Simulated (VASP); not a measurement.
Fe:

```
CELL_PARAMETERS angstrom
-1.43152 1.43152 1.43152
1.43152 -1.43152 1.43152
1.43152 1.43152 -1.43152
ATOMIC_POSITIONS crystal
Fe 0.00000 0.00000 0.00000
```

* Program: VASP 6.6.1
* Task: relaxation of cell and atoms
* Functional: PBE
* Potentials or basis: VASP PAW PBE potentials, release 64 (Fe)
* Cutoff: 600 eV
* k mesh: 10 × 10 × 10
* Occupations: gaussian, width 0.1 eV
* Spin: no spin polarisation

At the start: pressure -23.3 GPa; volume 11.73 Å³/atom.

Task: How do energy, volume and symmetry change on relaxing?

Result: Over 4 steps the energy falls by 102.5 meV/atom and the volume is 10.48 Å³/atom (-10.7 %); space group Im-3m (No. 229, to 0.1 Å) before and after.

The path:
```tsv
step	energy change (eV)	largest force (eV/Å)	pressure (GPa)	volume (Å³)
1	0.0000	0.0000	-23.34	11.73
2	0.1052	0.0000	54.18	9.06
3	-0.1024	0.0000	-1.02	10.51
4	-0.1025	0.0000	-0.21	10.48
```

Final structure:
```cif
data_structure
_symmetry_space_group_name_H-M 'P 1'
_symmetry_Int_Tables_number 1
_cell_length_a 2.3879
_cell_length_b 2.3879
_cell_length_c 2.3879
_cell_angle_alpha 109.471
_cell_angle_beta 109.471
_cell_angle_gamma 109.471
_cell_volume 10.48
loop_
_atom_site_label
_atom_site_type_symbol
_atom_site_fract_x
_atom_site_fract_y
_atom_site_fract_z
_atom_site_occupancy
Fe1 Fe 0.00000 0.00000 0.00000 1
```

Caveat: the run has no spin polarisation.

Cost: the PBE cell relaxation behind this took 16 s of wall time on one MPI rank of Intel Xeon 8481C. Launch command: `mpirun -np 1 vasp_std > vasp.out`. The host was shared with other jobs, which can slow a run.
